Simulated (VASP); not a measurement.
Input of a VASP 6.6.1 run:

INCAR

```
PREC     = Accurate       # precision mode
ENCUT    = 600            # plane-wave cutoff, eV
EDIFF    = 1E-7           # SCF threshold, eV
ISMEAR   = -1             # smearing method
SIGMA    = 0.05           # smearing width, eV
LREAL    = F              # projectors in reciprocal space
LASPH    = T              # aspherical terms in the spheres
NELM     = 100            # most SCF steps
ALGO     = Normal         # electronic algorithm
ISIF     = 3              # what is computed and relaxed
LWAVE    = F              # write WAVECAR
LCHARG   = F              # write CHGCAR
GGA      = PE             # functional
IBRION   = 2              # ionic algorithm
NSW      = 60             # ionic steps
EDIFFG   = -0.005         # ionic threshold
```

Contents of KPOINTS:

```
Automatic mesh
0
Gamma
  13 13 13
```

The input POSCAR:

```
GaSb
1.0
    0.0000000000      2.7216090333      2.7216090333
    2.7216090333      0.0000000000      2.7216090333
    2.7216090333      2.7216090333      0.0000000000
Ga Sb
1 1
Direct
    0.0000000000      0.0000000000      0.0000000000
    0.5000000000      0.5000000000      0.5000000000
```

Potentials or basis: VASP PAW PBE potentials, release 64 (Ga_d, Sb).

The run is started by

```bash
$ cat potpaw_PBE.64/Ga_d/POTCAR potpaw_PBE.64/Sb/POTCAR > POTCAR
$ mpirun -np 1 vasp_std > vasp.out
```

Task: Predict the band gap on the k mesh.

Result: Zero (bands 9 and 10 overlap by 3.15 eV).

Task: What does it give for the relaxed volume?

Result: 24.37 Å³/atom.

Task: Estimate the relaxed cell.

Result: a = 4.100 Å, b = 4.100 Å, c = 4.100 Å, α = 60.00°, β = 60.00°, γ = 60.00°.

Final structure:
```
Ga Sb
1.0
     0.00000    2.89918    2.89918
     2.89918    0.00000    2.89918
     2.89918    2.89918    0.00000
Ga Sb
1 1
Direct
  0.00000 0.00000 0.00000
  0.50000 0.50000 0.50000
```

Caveat: the volume moved by over 15 % at a fixed basis, so the end points are rough; spin-orbit coupling is left out, which moves the levels of the heavy elements.

Time and hardware: the PBE cell relaxation behind this (2 atoms in its input) took 64 s of wall time on one MPI rank of Intel Xeon 6975P-C (Granite Rapids). The host was shared, so the time is rough.
